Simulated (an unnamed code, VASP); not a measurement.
**Two plane-wave programs on HfB**

```
Hf B
1.0
     2.39395    2.39395    0.00000
    -2.39395    2.39395    0.00000
     0.15235    0.15235    4.78790
Hf B
2 2
Direct
  0.50000 0.50000 0.00000
  0.00000 0.00000 0.50000
  0.00000 0.00000 0.00000
  0.50000 0.50000 0.50000
```

Change from the starting cell: shear of c along a, cell held, atoms relaxed: +4.5 %.

Alike in both runs: task single point; functional PBEsol; k mesh 16 × 16 × 12; occupations gaussian, width 0.1 eV; no spin polarisation.

|  | VASP | unnamed code |
| --- | --- | --- |
| version | VASP 6.6.1 | unnamed code |
| potentials or method | VASP PAW PBE potentials, release 64 (Hf_pv, B), cutoff 520 eV | scalar-relativistic, plane waves, PAW |
| valence electrons in the cell | 26 | 58 |

VASP gave:

* gap on the k mesh at the Fermi level (eV): none
* pressure (GPa): 0.3
* traceless stress, the component that is largest in VASP (GPa): -1.86

Problem. Estimate the unnamed code's values.

Solution. gap on the k mesh at the Fermi level (eV): none; pressure (GPa): 0.0; traceless stress, the component that is largest in VASP (GPa): -1.92.

VASP's potentials were made for PBE, not for PBEsol. A gap of «none» marks a metal or a gap that the smearing closes. The functional is the same, so the differences come from potentials, cutoffs and numerics. VASP's potentials hold 26 valence electrons a cell and the unnamed code's 58, so a difference there can come from the potentials and not from the codes.

Neither program's run includes spin-orbit coupling.

Run times:

|  | VASP | unnamed code |
| --- | --- | --- |
| wall time | not given | 132 s |
| run on | 1 core | 1 thread |
| processor | Intel Xeon Platinum 8488C (Sapphire Rapids) | Arm Neoverse N1 |
| launch command | `mpirun -np 1 vasp_std > vasp.out` | `dft run input.yaml --threads 1 --pin off --max-ram 2560MiB --backend cpu --events-out ev --progress --plain --runs-dir out` |

Each run was timed once on a host shared with other jobs, which can slow it. A time includes anything else that the run computed. The unnamed code was a development build. These times show the scale of the cost.
